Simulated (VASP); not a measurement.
A run of VASP 6.6.1:

Contents of POSCAR:

```
SnCl4
1.0
   14.2077045379      0.0000000000      0.0000000000
    0.0000000000     14.7077045379      0.0000000000
    0.0000000000      0.0000000000     15.2077045379
Sn Cl
1 4
Direct
    0.5026476200      0.5043313100      0.5007807700
    0.5365364300      0.3680992900      0.5703401400
    0.6233992800      0.6069653600      0.5257375400
    0.3631054700      0.5627591200      0.5556906300
    0.4872478500      0.4797016600      0.3509946100
```

INCAR.step1

```
SYSTEM = SnCl4
  PREC = Accurate
  ENCUT = 400
  EDIFF = 1E-5
  ISMEAR = 0
  SIGMA = 0.005
  LREAL = .FALSE.
  LASPH = .TRUE.
  NELM = 120
  ALGO = Normal
  ISIF = 2
  LWAVE = .TRUE.
  LCHARG = .FALSE.
  NBANDS = 29
  GGA = PE
  GGA_COMPAT = .FALSE.
  NELMDL = -8
```

File INCAR.step2:

```
SYSTEM = SnCl4
  PREC = Accurate
  ENCUT = 400
  EDIFF = 1E-6
  ISMEAR = 0
  SIGMA = 0.005
  LREAL = .FALSE.
  LASPH = .TRUE.
  NELM = 120
  ALGO = Normal
  ISIF = 2
  LWAVE = .FALSE.
  LCHARG = .FALSE.
  GGA = PE
  LHFCALC = .TRUE.
  HFSCREEN = 0.2079
  PRECFOCK = Normal
  IVDW = 12
  VDW_S6 = 1.0
  VDW_S8 = 2.31
  VDW_A1 = 0.383
  VDW_A2 = 5.685
  NBANDS = 29
  ISTART = 1
  GGA_COMPAT = .FALSE.
```

The input KPOINTS:

```
regular mesh
0
G
  1 1 1
  0 0 0
```

Potentials or basis: VASP PAW PBE potentials, release 64 (Sn_d, Cl).

The run is started by

```bash
$ cat potpaw_PBE.64/Sn_d/POTCAR potpaw_PBE.64/Cl/POTCAR > POTCAR
$ cp INCAR.step1 INCAR
$ mpirun -np 1 vasp_gam > vasp.out
$ cp INCAR.step2 INCAR
$ mpirun -np 1 vasp_gam > vasp.out
```

Hardware: 1 thread of Intel(R) Xeon(R) Processor (Emerald Rapids), with other jobs on the host.

Task: Estimate the wall time of this run.

Result: It took 15 min on 1 thread of Intel(R) Xeon(R) Processor (Emerald Rapids), with other jobs on the host, peak memory 1.7 GiB. Counts: k points 1.
